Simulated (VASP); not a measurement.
Zr3TiC4:

```
Zr Ti C
1.0
    -0.02193    0.02573    3.27636
     3.38509   -4.62101   -0.05818
     3.35435    4.59927    0.01442
Zr Ti C
3 1 4
Cartesian
  -0.0405 0.0253 0.0134
  1.6882 2.2414 1.7174
  5.0225 2.3718 1.5950
  3.3181 -0.0571 -0.1023
  3.2548 2.2851 0.0073
  3.4588 -2.3168 -0.0834
  1.8746 -0.0197 1.6020
  4.9523 0.0555 1.6864
```

```yaml
Program: VASP 6.6.1
Task: relaxation of cell and atoms
Functional: PBE
Potentials_or_basis: VASP PAW PBE potentials, release 64 (Zr_sv, Ti_sv, C)
Cutoff: 600 eV
k_mesh: 6 × 4 × 4
Occupations: gaussian, width 0.2 eV
Spin: no spin polarisation
```

At the start: pressure -3.6 GPa; volume 12.72 Å³/atom.

Question: How do energy, volume and symmetry change on relaxing?

Answer: Over 12 steps the energy falls by 81.3 meV/atom and the volume is 12.39 Å³/atom (-2.6 %); space group P1 (No. 1, to 0.1 Å) before, Cmmm (No. 65, to 0.1 Å).

The path:
| step | energy change (eV) | largest force (eV/Å) | pressure (GPa) | volume (Å³) |
| --- | --- | --- | --- | --- |
| 1 | 0.0000 | 1.7640 | -3.57 | 101.78 |
| 2 | -0.4854 | 1.3697 | 4.04 | 97.60 |
| 3 | -0.4957 | 1.0909 | 2.83 | 98.10 |
| 4 | -0.6126 | 0.3332 | -2.53 | 100.23 |
| 5 | -0.6128 | 0.3561 | -2.37 | 100.16 |
| 6 | -0.6359 | 0.2454 | 1.95 | 98.21 |
| 7 | -0.6399 | 0.2416 | 0.72 | 98.74 |
| 8 | -0.6484 | 0.1196 | -0.10 | 99.07 |
| 9 | -0.6485 | 0.1214 | -0.16 | 99.10 |
| 10 | -0.6500 | 0.0465 | 0.08 | 98.97 |
| 11 | -0.6501 | 0.0397 | 0.17 | 98.93 |
| 12 | -0.6503 | 0.0187 | -0.18 | 99.09 |

Final structure:
```
Zr Ti C
1.0
    -0.00011   -0.00023    3.27941
     3.26972   -4.62030    0.00061
     3.26990    4.62062   -0.00020
Zr Ti C
3 1 4
Direct
  0.00018 0.00017 0.00014
  0.50003 0.99994 0.50001
  0.50003 0.49999 0.99987
  0.99935 0.49994 0.49986
  0.99987 0.25494 0.74489
  0.99987 0.74492 0.25507
  0.50048 0.25960 0.25951
  0.50019 0.74050 0.74064
```

Cost: the PBE cell relaxation behind this (8 atoms in its input) took 18 min of wall time on one MPI rank of Intel Xeon 6975P-C (Granite Rapids). The command was `mpirun -np 1 vasp_std > vasp.out`. The host was shared, so the time is rough.
